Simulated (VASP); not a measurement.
Here is a VASP 6.6.1 calculation.

Contents of INCAR:

```
SYSTEM = TaAgO3
ALGO     = Normal         ! electronic algorithm
EDIFF    = 1E-8           ! SCF threshold, eV
ENCUT    = 520            ! plane-wave cutoff, eV
GGA      = PS             ! functional
GGA_COMPAT= .False.      
ISIF     = 2              ! what is computed and relaxed
ISMEAR   = 0              ! smearing method
LASPH    = .True.         ! aspherical terms in the spheres
LCHARG   = .False.        ! write CHGCAR
LEFG     = .True.       
LREAL    = .False.        ! projectors in reciprocal space
LWAVE    = .False.        ! write WAVECAR
NBANDS   = 51             ! bands
NELM     = 120            ! most SCF steps
PREC     = Accurate       ! precision mode
SIGMA    = 0.01           ! smearing width, eV
```

The input KPOINTS:

```
k-points
0
Gamma
  6 6 6
  0 0 0
```

The input POSCAR:

```
TaAgO3
1.0
    2.7384546357      1.5810475211      4.6011975318
   -2.7384546357      1.5810475211      4.6011975318
    0.0000000000     -3.1620950422      4.6011975318
Ta Ag O
2 2 6
Direct
    0.0003401810      0.0003401810      0.0003401810
    0.5003401810      0.5003401810      0.5003401810
    0.2504189873      0.2504189873      0.2504189873
    0.7504189873      0.7504189873      0.7504189873
    0.8182895368      0.6826311121      0.2505201829
    0.2505201829      0.8182895368      0.6826311121
    0.6826311121      0.2505201829      0.8182895368
    0.7505201829      0.1826311121      0.3182895368
    0.1826311121      0.3182895368      0.7505201829
    0.3182895368      0.7505201829      0.1826311121
```

Potentials or basis: VASP PAW PBE potentials, release 64 (Ta_pv, Ag, O).

Run with:

```console
$ cat potpaw_PBE.64/Ta_pv/POTCAR potpaw_PBE.64/Ag/POTCAR potpaw_PBE.64/O/POTCAR > POTCAR
$ mpirun -np 1 vasp_std > vasp.out
```

Task: Estimate the pressure.

Result: 0.5 GPa.

Task: Predict the largest force.

Result: 0.028 eV/Å.

Task: What does it give for the band gap on the k mesh?

Result: 1.73 eV (least direct gap 1.83 eV).

Electric field gradients, principal values (V/Å²):
| atom | least | middle | greatest (by size) |
| --- | --- | --- | --- |
| 1 Ta | 5.639 | 5.639 | -11.279 |
| 2 Ta | 5.639 | 5.639 | -11.279 |
| 3 Ag | -24.749 | -24.749 | 49.497 |
| 4 Ag | -24.749 | -24.749 | 49.497 |
| 5 O | 2.782 | 9.134 | -11.916 |
| 6 O | 2.782 | 9.134 | -11.916 |
| 7 O | 2.782 | 9.134 | -11.916 |
| 8 O | 2.782 | 9.134 | -11.916 |
| 9 O | 2.782 | 9.134 | -11.916 |
| 10 O | 2.782 | 9.134 | -11.916 |

Caveat: without QUAD_EFG the Cq values of the log hold for a quadrupole moment of 1 mb, not for the nuclei; the PAW data sets were made with another functional, which shifts forces and pressure a little; spin-orbit coupling is left out, which moves the levels of the heavy elements. A k mesh can miss the band edges.

The VASP run behind this (10 atoms in its input) took 6.6 min of wall time on one MPI rank of AMD EPYC 7R43 (Zen 3). The host was shared with other jobs, which can slow a run.
